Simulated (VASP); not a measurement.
Runs of VASP 6.6.1 on K3Pd. The structure is that of space group Pm-3m (No. 221), or close to it. The cells are those of the table. 

```tsv
cell	gap on the mesh (eV)	pressure (GPa)
a = 5.353 Å, 4 atoms	none	-1.4
a = 5.305 Å, 4 atoms	none	-1.2
a = 5.445 Å, 4 atoms	none	-1.7
a = 5.490 Å, 4 atoms	none	(a)
```

Alike in all rows: task single point; level LDA; potentials or basis VASP PAW LDA potentials, release 64 (K_sv, Pd); no spin polarisation; k mesh 4 × 4 × 4; cutoff (eV) 500; smearing fermi-dirac 0.1 eV.

**Question.** Fill in the values left out.

**Answer.** (a) -1.8.

A k mesh can miss the band edges, and the runs leave out spin-orbit coupling on Pd.

A gap of «none» marks levels without a gap at the run's occupations.

Cost: 4 timed runs behind this (LDA single point; inputs of 4 atoms) needed 28 to 43 s of wall time each, on one MPI rank of Intel Xeon (Emerald Rapids) or Intel Xeon 8481C. The hosts were shared with other jobs, which can slow a run.
